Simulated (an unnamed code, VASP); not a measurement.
C in VASP and in the unnamed code

```
C
1.0
     0.00000    1.76572    1.76572
     1.76572    0.00000    1.76572
     1.76572    1.76572    0.00000
C
2
Direct
  0.00000 0.00000 0.00000
  0.25000 0.25000 0.25000
```

Alike in both runs: functional LDA; k mesh 12 × 12 × 12; occupations gaussian, width 0.02 eV; no spin polarisation.

The unnamed code relaxed the structure, and its values are those at the end. VASP's run is a single point on that final structure, the one shown.

```csv
,VASP,unnamed code
version,VASP 6.6.1,unnamed code
potentials or method,"VASP PAW LDA potentials, release 64 (C), cutoff 600 eV","scalar-relativistic, plane waves, PAW"
valence electrons in the cell,8,8
```

The unnamed code gave:

```
gap on the k mesh at the Fermi level (eV) : 4.20
least direct gap on the mesh (eV)         : 5.62
pressure (GPa)                            : 0.0
```

**Question.** What did VASP give for the same quantities?

**Answer.** gap on the k mesh at the Fermi level (eV): 4.20; least direct gap on the mesh (eV): 5.63; pressure (GPa): 0.9.

LDA's correlation is that of Perdew and Zunger in VASP and of Perdew and Wang (1992) in the unnamed code.

Time and hardware:

|  | VASP | unnamed code |
| --- | --- | --- |
| wall time | not given | 0.68 s |
| run on | 1 core | 4 threads |
| processor | Intel Xeon 6975P-C (Granite Rapids) | Intel Xeon 6975P-C (Granite Rapids) |
| launch command | `mpirun -np 1 vasp_std > vasp.out` | `dft run input.yaml --threads 4 --pin off --max-ram 12288MiB --backend cpu --events-out ev --progress --plain --runs-dir out` |

Each time is that of a single run on a shared host, so it is rough. The unnamed code's time covers its whole relaxation, of 4 steps. The unnamed code was a development build. These times show the scale of the cost.
